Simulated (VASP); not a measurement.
# B (P6/mmm) in VASP: a series of runs, part 2 of 2

VASP 6.6.1. Earlier steps stand in the parts before.

## Step 3: Single point, LDA (volume scaled by 0.88)

File INCAR:

```
SYSTEM = B
ALGO     = Normal         ! electronic algorithm
EDIFF    = 1E-6           ! SCF threshold, eV
ENCUT    = 520            ! plane-wave cutoff, eV
ISIF     = 2              ! what is computed and relaxed
ISMEAR   = -1             ! smearing method
LASPH    = .TRUE.         ! aspherical terms in the spheres
LCHARG   = .FALSE.        ! write CHGCAR
LREAL    = .FALSE.        ! projectors in reciprocal space
LWAVE    = .FALSE.        ! write WAVECAR
NBANDS   = 12             ! bands
NELM     = 80             ! most SCF steps
PREC     = Accurate       ! precision mode
SIGMA    = 0.1            ! smearing width, eV
```

File KPOINTS:

```
k-points
0
G
  14 14 13
  0 0 0
```

File POSCAR:

```
B
1.0
    2.7127153477      0.0000000000      0.0000000000
   -1.3563576738      2.3492804043      0.0000000000
    0.0000000000      0.0000000000      2.6716771490
B
3
Direct
    0.0000000000      0.0000000000      0.0000000000
    0.3333333333      0.6666666667      0.5000000000
    0.6666666667      0.3333333333      0.5000000000
```

Potentials or basis: VASP PAW LDA potentials, release 64 (B).

On the command line:

```sh
cat potpaw_LDA.64/B/POTCAR > POTCAR
mpirun -np 1 vasp_std > vasp.out
```

Run time: 12 s. Hardware: 1 thread of Intel Xeon Platinum 8559C (Emerald Rapids), shared host; peak memory 0.12 GiB.

Results (log left out):

```
Free energy : -19.0782 eV
Pressure    : 40.0 GPa
```

Stress tensor (GPa, compression positive):
```
46.97  0.00  0.00
 0.00 46.97  0.00
 0.00  0.00 26.00
```

Levels at points of the mesh, in eV from the Fermi level:
| k point | band 1 | band 2 | band 3 | band 4 | band 5 | band 6 | band 7 | band 8 | band 9 |
| --- | --- | --- | --- | --- | --- | --- | --- | --- | --- |
| (0.00, 0.00, 0.00) | -18.53 | -4.97 | -1.30 | -1.30 | 0.74 | 0.74 | 3.42 | 10.75 | 11.43 |
| (0.50, 0.00, 0.00) | -13.62 | -13.15 | -6.33 | 1.04 | 1.53 | 2.52 | 5.84 | 6.78 | 8.01 |

## Step 4: Single point, LDA (volume scaled by 0.92)

File INCAR:

```
PREC = Accurate ; ENCUT = 520
EDIFF = 1E-6 ; ISMEAR = -1
SIGMA = 0.1 ; LREAL = F
LASPH = T ; NELM = 60
ALGO = Normal ; ISIF = 2
LWAVE = F ; LCHARG = T
GGA = CA ; LELF = T
LVHAR = T ; NBANDS = 12
```

File KPOINTS:

```
regular mesh
0
Gamma
  14 14 13
```

File POSCAR:

```
B
1.0
    2.7532096065      0.0000000000      0.0000000000
   -1.3766048033      2.3843494612      0.0000000000
    0.0000000000      0.0000000000      2.7115588070
B
3
Direct
    0.0000000000      0.0000000000      0.0000000000
    0.3333333333      0.6666666667      0.5000000000
    0.6666666667      0.3333333333      0.5000000000
```

Potentials or basis: VASP PAW LDA potentials, release 64 (B).

On the command line:

```sh
cat potpaw_LDA.64/B/POTCAR > POTCAR
mpirun -np 1 vasp_std > vasp.out
```

OUTCAR:

```text
PREC = Accurate
   ENCUT = 520
   EDIFF = 1E-6
   ISMEAR = -1
   LREAL = F
   LASPH = T
   NELM = 60
   ISIF = 2
   GGA = CA

 ion  position               nearest neighbor table
   1  0.000  0.000  0.000-   2 2.09   3 2.09   2 2.09   3 2.09   3 2.09   3 2.09   2 2.09   2 2.09
                             3 2.09   3 2.09   2 2.09   2 2.09
   2  0.333  0.667  0.500-   3 1.59   3 1.59   3 1.59   1 2.09   1 2.09   1 2.09   1 2.09   1 2.09
                             1 2.09
   3  0.667  0.333  0.500-   2 1.59   2 1.59   2 1.59   1 2.09   1 2.09   1 2.09   1 2.09   1 2.09
                             1 2.09

  LATTYP: Found a hexagonal cell.
[... 549 lines left out ...]
     12      25.5117      0.00000

 [... further k-points ...]
[... 5 lines left out ...]
  --------------------------------------------------------------------------------------
  -------------------------------------------------------------------------------------
  Total        3.1706282      3.1706282      1.7304998     -0.0000000      0.0000000      0.0000000
  in kB      285.3827324    285.3827324    155.7592741     -0.0000000      0.0000000      0.0000000
  external PRESSURE =     242.1749130 kB  Pullay stress =       0.0000000 kB

 VOLUME and BASIS-vectors are now :
 -----------------------------------------------------------------------------
  energy-cutoff  :      520.00
  volume of cell :       17.80
      direct lattice vectors                 reciprocal lattice vectors
     2.753209607  0.000000000  0.000000000     0.363212448  0.209700804  0.000000000
    -1.376604803  2.384349461  0.000000000     0.000000000  0.419401609  0.000000000
     0.000000000  0.000000000  2.711558807     0.000000000  0.000000000  0.368791559

 POSITION                                       TOTAL-FORCE (eV/Angst)
 -----------------------------------------------------------------------------------
      0.00000      0.00000      0.00000        -0.000000      0.000000     -0.000000
     -0.00000      1.58957      1.35578        -0.000000      0.000000      0.000000
      1.37660      0.79478      1.35578         0.000000      0.000000     -0.000000
 -----------------------------------------------------------------------------------
    total drift:                               -0.000000      0.000000     -0.000000

  FREE ENERGIE OF THE ION-ELECTRON SYSTEM (eV)
  ---------------------------------------------------
  free  energy   TOTEN  =       -19.2331891398 eV

  energy  without entropy=      -19.2198506032  energy(sigma->0) =      -19.22651987
```

OSZICAR:

```text
N       E                     dE             d eps       ncg     rms          rms(c)
DAV:   1     0.656672221652E+01    0.65667E+01   -0.45001E+03  4040   0.667E+02
DAV:   2    -0.198874017612E+02   -0.26454E+02   -0.25313E+02  5044   0.140E+02
DAV:   3    -0.205139949179E+02   -0.62659E+00   -0.62358E+00  5036   0.164E+01
DAV:   4    -0.205146375736E+02   -0.64266E-03   -0.64260E-03  4480   0.561E-01
DAV:   5    -0.205146379243E+02   -0.35072E-06   -0.35094E-06  4888   0.125E-02    0.571E+00
DAV:   6    -0.193319244938E+02    0.11827E+01   -0.27702E+00  4624   0.775E+00    0.231E+00
DAV:   7    -0.192441414311E+02    0.87783E-01   -0.31449E-01  4852   0.299E+00    0.104E+00
DAV:   8    -0.192336997434E+02    0.10442E-01   -0.23722E-02  4300   0.932E-01    0.158E-01
DAV:   9    -0.192332918790E+02    0.40786E-03   -0.46934E-03  4588   0.318E-01    0.554E-02
DAV:  10    -0.192331892646E+02    0.10261E-03   -0.58111E-04  4496   0.127E-01    0.591E-03
DAV:  11    -0.192331891398E+02    0.12477E-06   -0.70475E-06  4756   0.189E-02
   1 F= -.19233189E+02 E0= -.19226520E+02  d E =-.133385E-01
```

stdout:

```text
POSCAR found type information on POSCAR B
 POSCAR found :  1 types and       3 ions
 scaLAPACK will be used
 LDA part: xc-table for (Slater(with rela. corr.)+CA(PZ))
 , standard interpolation
 POSCAR, INCAR and KPOINTS ok, starting setup
 FFT: planning ... GRIDC
 FFT: planning ... GRID_SOFT
 FFT: planning ... GRID
 WAVECAR not read
 entering main loop
```

It took 13 s on 1 thread of Intel Xeon Platinum 8559C (Emerald Rapids), shared host; peak memory 0.13 GiB.

What came out:

* Free energy: -19.2332 eV
* Pressure: 24.2 GPa

Levels at points of the mesh, in eV from the Fermi level:
```csv
k point,band 2,band 3,band 4,band 5,band 6,band 7
"(0.00, 0.00, 0.00)",-4.76,-1.24,-1.24,0.77,0.77,3.15
"(0.50, 0.00, 0.00)",-12.79,-6.09,1.05,1.53,2.27,5.59
```

## Step 5: Overview

| cell | k mesh | gap on the mesh (eV) | pressure (GPa) |
| --- | --- | --- | --- |
| a = 2.831, b = 2.831, c = 2.788 Å, angles 90.0, 90.0, 120.0°, 3 atoms | 11 × 11 × 15 | none | 0.3 |
| a = 2.713, b = 2.713, c = 2.672 Å, angles 90.0, 90.0, 120.0°, 3 atoms | 14 × 14 × 13 | none | 40.0 |
| a = 2.753, b = 2.753, c = 2.712 Å, angles 90.0, 90.0, 120.0°, 3 atoms | 14 × 14 × 13 | none | 24.2 |

Alike in all rows: task single point; level LDA; potentials or basis VASP PAW LDA potentials, release 64 (B); no spin polarisation; cutoff (eV) 520; smearing fermi-dirac 0.1 eV.

Total energies depend on the potentials used, so only differences within one code and one set of settings carry meaning.
